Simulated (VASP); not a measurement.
# Bi2Te3 in VASP: a series of runs

Bi2Te3 is run at these levels: PBE+D3(BJ); tasks: band structure.

All numbers are computed with VASP 6.6.1; they aren't measurements. Logs are shortened: lines on timing, memory, paths and dates and some standing lists are left out, and cuts for length are marked.

## Step 1: The cell of the first run

The cell holds a slab with vacuum, 10 atoms: a = 4.368 Å, b = 4.368 Å, c = 35.719 Å, α = 90.00°, β = 90.00°, γ = 120.00°.

## Step 2: Band structure, PBE+D3(BJ)

Contents of INCAR:

```
  ALGO = Normal
  DIPOL = 0.5 0.5 0.500
  EDIFF = 1E-6
  ENCUT = 520
  GGA = PE
  IDIPOL = 3
  ISIF = 2
  ISMEAR = 0
  IVDW = 12
  KPAR = 4
  LASPH = True
  LCHARG = False
  LDIPOL = True
  LREAL = False
  LVACPOTAV = True
  LVHAR = True
  LWAVE = False
  NBANDS = 59
  NELM = 80
  PREC = Accurate
  SIGMA = 0.03
```

Contents of KPOINTS:

```
k-points
0
Gamma
  9 9 1
```

Contents of POSCAR:

```
Bi2Te3                                  
1.0
    4.3677949775     -0.0000000000      0.0000000000
   -2.1838974887      3.7826214081      0.0000000000
    0.0000000000      0.0000000000     35.7187570000
  Te              Bi            
     6     4
Direct
     0.0000000000000000    1.0000000000000000    0.2521370741187967
     0.6666666699999979    0.3333333300000021    0.3577323383491378
     0.3333333300000021    0.6666666699999979    0.4634738361860140
     0.6666666699999979    0.3333333300000021    0.5365261638139860
     0.3333333300000021    0.6666666699999979    0.6422676616508622
     0.0000000000000000    0.0000000000000000    0.7478629258812034
     0.3333333300000021    0.6666666699999979    0.3006060447171084
     0.0000000000000000    0.0000000000000000    0.4146335135419938
     0.0000000000000000    0.0000000000000000    0.5853664864580063
     0.6666666699999979    0.3333333300000021    0.6993939552828915
```

Contents of KPOINTS_OPT:

```
explicit points
67
Reciprocal
 0.0000000000  0.0000000000  0.0000000000 1
 0.0357142900  0.0000000000  0.0000000000 1
 0.0714285700  0.0000000000  0.0000000000 1
 0.1071428600  0.0000000000  0.0000000000 1
 0.1428571400  0.0000000000  0.0000000000 1
 0.1785714300  0.0000000000  0.0000000000 1
 0.2142857100  0.0000000000  0.0000000000 1
 0.2500000000  0.0000000000  0.0000000000 1
 0.2857142900  0.0000000000  0.0000000000 1
 0.3214285700  0.0000000000  0.0000000000 1
 0.3571428600  0.0000000000  0.0000000000 1
 0.3928571400  0.0000000000  0.0000000000 1
 0.4285714300  0.0000000000  0.0000000000 1
 0.4642857100  0.0000000000  0.0000000000 1
 0.5000000000  0.0000000000  0.0000000000 1
 0.4791666700  0.0416666700  0.0000000000 1
 0.4583333300  0.0833333300  0.0000000000 1
 0.4375000000  0.1250000000  0.0000000000 1
 0.4166666700  0.1666666700  0.0000000000 1
 0.3958333300  0.2083333300  0.0000000000 1
 0.3750000000  0.2500000000  0.0000000000 1
 0.3541666700  0.2916666700  0.0000000000 1
 0.3333333300  0.3333333300  0.0000000000 1
 0.3137254900  0.3137254900  0.0000000000 1
 0.2941176500  0.2941176500  0.0000000000 1
 0.2745098000  0.2745098000  0.0000000000 1
 0.2549019600  0.2549019600  0.0000000000 1
 0.2352941200  0.2352941200  0.0000000000 1
 0.2156862700  0.2156862700  0.0000000000 1
 0.1960784300  0.1960784300  0.0000000000 1
 0.1764705900  0.1764705900  0.0000000000 1
 0.1568627500  0.1568627500  0.0000000000 1
 0.1372549000  0.1372549000  0.0000000000 1
 0.1176470600  0.1176470600  0.0000000000 1
 0.0980392200  0.0980392200  0.0000000000 1
 0.0784313700  0.0784313700  0.0000000000 1
 0.0588235300  0.0588235300  0.0000000000 1
 0.0392156900  0.0392156900  0.0000000000 1
 0.0196078400  0.0196078400  0.0000000000 1
 0.0000000000  0.0000000000  0.0000000000 1
 0.0000000000  0.0000000000  0.0000000000 1
 0.0083766400 -0.0041883200  0.0000000000 1
-0.0083766400  0.0041883200  0.0000000000 1
 0.0244318800 -0.0122159400  0.0000000000 1
-0.0244318800  0.0122159400  0.0000000000 1
-0.0000000000  0.0072543900  0.0000000000 1
 0.0000000000 -0.0072543900  0.0000000000 1
-0.0000000000  0.0211586200  0.0000000000 1
 0.0000000000 -0.0211586200  0.0000000000 1
 0.5000000000  0.0000000000  0.0000000000 1
 0.5083766400 -0.0041883200  0.0000000000 1
 0.4916233600  0.0041883200  0.0000000000 1
 0.5244318800 -0.0122159400  0.0000000000 1
 0.4755681200  0.0122159400  0.0000000000 1
 0.5000000000  0.0072543900  0.0000000000 1
 0.5000000000 -0.0072543900  0.0000000000 1
 0.5000000000  0.0211586200  0.0000000000 1
 0.5000000000 -0.0211586200  0.0000000000 1
 0.3333333300  0.3333333300  0.0000000000 1
 0.3417099700  0.3291450100  0.0000000000 1
 0.3249566900  0.3375216500  0.0000000000 1
 0.3577652100  0.3211173900  0.0000000000 1
 0.3089014500  0.3455492700  0.0000000000 1
 0.3333333300  0.3405877200  0.0000000000 1
 0.3333333300  0.3260789400  0.0000000000 1
 0.3333333300  0.3544919500  0.0000000000 1
 0.3333333300  0.3121747100  0.0000000000 1
```

Potentials or basis: VASP PAW PBE potentials, release 64 (Te, Bi_d).

Launch:

```console
$ cat potpaw_PBE.64/Te/POTCAR potpaw_PBE.64/Bi_d/POTCAR > POTCAR
$ mpirun -np 4 vasp_std > vasp.out
```

OUTCAR:

```text
EDIFF = 1E-6
   ENCUT = 520
   GGA = PE
   ISIF = 2
   ISMEAR = 0
   IVDW = 12
   LASPH = True
   LREAL = False
   NELM = 80
   PREC = Accurate
 IVDW          = 12

 ion  position               nearest neighbor table
   1  0.000  0.000  0.252-   7 3.06   7 3.06   7 3.06
   2  0.667  0.333  0.358-   8 3.24   8 3.24   8 3.24   7 3.24   7 3.24   7 3.24
   3  0.333  0.667  0.463-   8 3.07   8 3.07   8 3.07   4 3.63   4 3.63   4 3.63
   4  0.667  0.333  0.537-   9 3.07   9 3.07   9 3.07   3 3.63   3 3.63   3 3.63
   5  0.333  0.667  0.642-   9 3.24   9 3.24   9 3.24  10 3.24  10 3.24  10 3.24
   6  0.000  0.000  0.748-  10 3.06  10 3.06  10 3.06
   7  0.333  0.667  0.301-   1 3.06   1 3.06   1 3.06   2 3.24   2 3.24   2 3.24
   8  0.000  0.000  0.415-   3 3.07   3 3.07   3 3.07   2 3.24   2 3.24   2 3.24
   9  0.000  0.000  0.585-   4 3.07   4 3.07   4 3.07   5 3.24   5 3.24   5 3.24
  10  0.667  0.333  0.699-   6 3.06   6 3.06   6 3.06   5 3.24   5 3.24   5 3.24

  LATTYP: Found a hexagonal cell.
 ALAT       =     4.3677949775
 C/A-ratio  =     8.1777549505

  Lattice vectors:

 A1 = (   4.3677949775,   0.0000000000,   0.0000000000)
 A2 = (  -2.1838974887,   3.7826214081,   0.0000000000)
 A3 = (   0.0000000000,   0.0000000000,  35.7187570000)

Analysis of symmetry for initial positions (statically):
=====================================================================
 Subroutine PRICEL returns:
 Original cell was already a primitive cell.

 Routine SETGRP: Setting up the symmetry group for a
 hexagonal supercell.

 Subroutine GETGRP returns: Found 12 space group operations
 (whereof 12 operations were pure point group operations)
 out of a pool of 24 trial point group operations.

The static configuration has the point symmetry D_3d.

Analysis of symmetry for dynamics (positions and initial velocities):
=====================================================================
 Subroutine PRICEL returns:
 Original cell was already a primitive cell.

 Routine SETGRP: Setting up the symmetry group for a
 hexagonal supercell.

 Subroutine GETGRP returns: Found 12 space group operations
 (whereof 12 operations were pure point group operations)
 out of a pool of 24 trial point group operations.

The dynamic configuration has the point symmetry D_3d.

 Subroutine INISYM returns: Found 12 space group operations
 (whereof 12 operations are pure point group operations),
 and found     1 'primitive' translations

----------------------------------------------------------------------------------------

                                     Primitive cell

  volume of cell :     590.1351

  direct lattice vectors                    reciprocal lattice vectors
     4.367794978  0.000000000  0.000000000     0.228948475  0.132183464  0.000000000
    -2.183897489  3.782621408  0.000000000     0.000000000  0.264366928  0.000000000
     0.000000000  0.000000000 35.718757000     0.000000000  0.000000000  0.027996495

  length of vectors
     4.367794978  4.367794977 35.718757000     0.264366928  0.264366928  0.027996495

  position of ions in fractional coordinates (direct lattice)
     0.000000000  0.000000000  0.252137074
     0.666666670  0.333333330  0.357732338
     0.333333330  0.666666670  0.463473836
     0.666666670  0.333333330  0.536526164
     0.333333330  0.666666670  0.642267662
     0.000000000  0.000000000  0.747862926
     0.333333330  0.666666670  0.300606045
     0.000000000  0.000000000  0.414633514
     0.000000000  0.000000000  0.585366486
     0.666666670  0.333333330  0.699393955

  ion indices of the primitive-cell ions
   primitive index   ion index
[... 39 lines left out ...]
  0.000000  0.000000  0.000000      1.000000
  0.111111  0.000000  0.000000      6.000000
  0.222222  0.000000  0.000000      6.000000
  0.333333  0.000000  0.000000      6.000000
  0.444444  0.000000  0.000000      6.000000
  0.111111  0.111111  0.000000      6.000000
  0.222222  0.111111  0.000000     12.000000
  0.333333  0.111111  0.000000     12.000000
  0.444444  0.111111  0.000000      6.000000
  0.222222  0.222222  0.000000      6.000000
  0.333333  0.222222  0.000000     12.000000
  0.333333  0.333333  0.000000      2.000000
   k-points           NKPTS =     12   k-points in BZ     NKDIM =     12   number of bands    NBANDS=     59
   number of dos      NEDOS =    301   number of ions     NIONS =     10
   total plane-waves  NPLWV = 276480
   dimension x,y,z NGX =    32 NGY =   32 NGZ =  270
   dimension x,y,z NGXF=    64 NGYF=   64 NGZF=  540
   ions per type =               6   4
   NGX,Y,Z   is equivalent  to a cutoff of  12.18, 12.18, 12.57 a.u.
   NGXF,Y,Z  is equivalent  to a cutoff of  24.36, 24.36, 25.13 a.u.
 SYSTEM =  unknown system
   PREC   = accura    normal or accurate (medium, high low for compatibility)
   ISTART =      0    job   : 0-new  1-cont  2-samecut
   ICHARG =      2    charge: 1-file 2-atom 10-const
   ISPIN  =      1    spin polarized calculation?
   LNONCOLLINEAR =      F non collinear calculations
   LSORBIT =      F    spin-orbit coupling
   LASPH  =      T    aspherical Exc in radial PAW
   ENCUT  =  520.0 eV  38.22 Ry    6.18 a.u.   8.12  8.12 66.41*2*pi/ulx,y,z
   NELM   =     80;   NELMIN=  2; NELMDL= -5     # of ELM steps
   EDIFF  = 0.1E-05   stopping-criterion for ELM
   LREAL  =      F    real-space projection
   EDIFFG = 0.1E-04   stopping-criterion for IOM
   NSW    =      0    number of steps for IOM
   IBRION =     -1    ionic relax: 0-MD 1-quasi-New 2-CG
   NFREE  =      0    steps in history (QN), initial steepest desc. (CG)
   ISIF   =      2    stress and relaxation
   ISYM   =      2    0-nonsym 1-usesym 2-fastsym
   POTIM  = 0.5000    time-step for ionic-motion
   TEBEG  =    0.0;   TEEND  =   0.0 temperature during run
   PSTRESS=    0.0 pullay stress
   NELECT =      96.0000    total number of electrons
   NUPDOWN=      -1.0000    fix difference up-down
   EMIN   =  10.00;   EMAX   =-10.00  energy-range for DOS
   EFERMI =   0.00;   METHOD = LEGACY
   ISMEAR =     0;   SIGMA  =   0.03  broadening in eV -4-tet -1-fermi 0-gaus
   EFERMI_NEDOS =   21; number of points for ismear=-14 and -15
   IALGO  =     38    algorithm
   IMIX   =      4    mixing-type and parameters
     AMIX     =   0.40;   BMIX     =  1.00
     AMIX_MAG =   1.60;   BMIX_MAG =  1.00
  volume/ion in A,a.u.               =      59.01       398.24
  Fermi-wavevector in a.u.,A,eV,Ry     =   0.893679  1.688808 10.866452  0.798662
  Thomas-Fermi vector in A             =   2.015787
   LORBIT       =      0    0 simple, 1 ext, 2 COOP (PROOUT), +10 PAW based schemes
   GGA     = PE    functional components
   LHFCALC =     F    Hartree Fock is set to
   AEXX    =    0.0000 exact exchange contribution
   IVDW    =    12    specifies the selected vdW correction
   LEPSILON=     F    determine dielectric tensor
   LRPA    =     F    only Hartree local field effects (RPA)
 non-spin polarized calculation
 Gauss-broadening in eV      SIGMA  =   0.03
  energy-cutoff  :      520.00
  volume of cell :      590.14
 maximum number of plane-waves:     15922
   NGX = 17   NGY = 17   NGZ =133

 dipolmoment           0.000000      0.000000      0.000000 electrons x Angstroem

 number of electron      96.0000002 magnetization

 dipolmoment           0.000000      0.000000     -0.000000 electrons x Angstroem

 Free energy of the ion-electron system (eV)
  ---------------------------------------------------
  ext. energy  EPLUGINS =         0.00000000
  ---------------------------------------------------
  free energy    TOTEN  =       -36.64653068 eV

  energy without entropy =      -36.64653068  energy(sigma->0) =      -36.64653068

 E-fermi :   1.4665     XC(G=0):  -5.7300

 val. band max:        1.2967322379   @ k =   0.0000   0.0000   0.0000
 cond. band min:       1.8764757119   @ k =   0.0000   0.0000   0.0000
 fundamental gap:      0.5797434740
 Fermi energy:         1.4665462450

 k-point     1 :       0.0000    0.0000    0.0000
  band No.  band energies     occupation
      1     -21.7313      2.00000
      2     -21.7313      2.00000
      3     -21.7313      2.00000
      4     -21.7313      2.00000
      5     -21.7204      2.00000
      6     -21.7204      2.00000
[... 733 lines left out ...]
     58       5.5901      0.00000
     59       5.6007      0.00000

------------------------ aborting loop because EDIFF is reached ----------------------------------------

 Edisp (eV)   -4.02726

 E8    (eV) :    -1.9447

  FORCE on cell =-STRESS in cart. coord.  units (eV):
  Direction    XX          YY          ZZ          XY          YZ          ZX
  --------------------------------------------------------------------------------------
  -------------------------------------------------------------------------------------
  Total      -0.03518    -0.03518    -0.08056    -0.00000     0.00000    -0.00000
  in kB      -0.09552    -0.09552    -0.21871    -0.00000     0.00000    -0.00000
  external pressure =       -0.14 kB  Pullay stress =        0.00 kB

 VOLUME and BASIS-vectors are now :
 -----------------------------------------------------------------------------
  energy-cutoff  :      520.00
  volume of cell :      590.14
      direct lattice vectors                 reciprocal lattice vectors
     4.367794978  0.000000000  0.000000000     0.228948475  0.132183464  0.000000000
    -2.183897489  3.782621408  0.000000000     0.000000000  0.264366928  0.000000000
     0.000000000  0.000000000 35.718757000     0.000000000  0.000000000  0.027996495

 POSITION                                       TOTAL-FORCE (eV/Angst)
 -----------------------------------------------------------------------------------
      0.00000      0.00000      9.00602         0.000000     -0.000000     -0.003090
      2.18390      1.26087     12.77775         0.000000     -0.000000     -0.000578
     -0.00000      2.52175     16.55471         0.000000      0.000000      0.003007
      2.18390      1.26087     19.16405         0.000000     -0.000000     -0.003007
     -0.00000      2.52175     22.94100         0.000000      0.000000      0.000578
      0.00000      0.00000     26.71273         0.000000      0.000000      0.003090
     -0.00000      2.52175     10.73727         0.000000     -0.000000      0.000968
      0.00000      0.00000     14.81019         0.000000      0.000000      0.005560
      0.00000      0.00000     20.90856         0.000000      0.000000     -0.005560
      2.18390      1.26087     24.98148        -0.000000      0.000000     -0.000968
 -----------------------------------------------------------------------------------
    total drift:                                0.000000      0.000000      0.000000

  FREE ENERGIE OF THE ION-ELECTRON SYSTEM (eV)
  ---------------------------------------------------
  free  energy   TOTEN  =       -40.6737943198 eV

  energy  without entropy=      -40.6737943198  energy(sigma->0) =      -40.67379432

 vacuum level on the upper side and lower side of the slab         6.327         6.327
```

Wall time 7.1 min (4 MPI ranks of Intel Xeon 6975P-C (Granite Rapids), shared host); peak memory 0.82 GiB.

Results:

| Item | Value |
| --- | --- |
| Free energy | -40.6738 eV |
| Largest force | 0.006 eV/Å |
| Band gap on the k mesh | 0.58 eV |
| Band gap along the path | 0.55 eV (least direct gap 0.58 eV) |
| Dispersion energy per atom | -0.403 eV |

Forces on the atoms (eV/Å):
```
Te   0.000  0.000 -0.003
Te   0.000  0.000 -0.001
Te   0.000  0.000  0.003
Te   0.000  0.000 -0.003
Te   0.000  0.000  0.001
Te   0.000  0.000  0.003
Bi   0.000  0.000  0.001
Bi   0.000  0.000  0.006
Bi   0.000  0.000 -0.006
Bi   0.000  0.000 -0.001
```

Caveat: spin-orbit coupling is left out, which moves the levels of the heavy elements.

(Continued in part 2 of 2.)
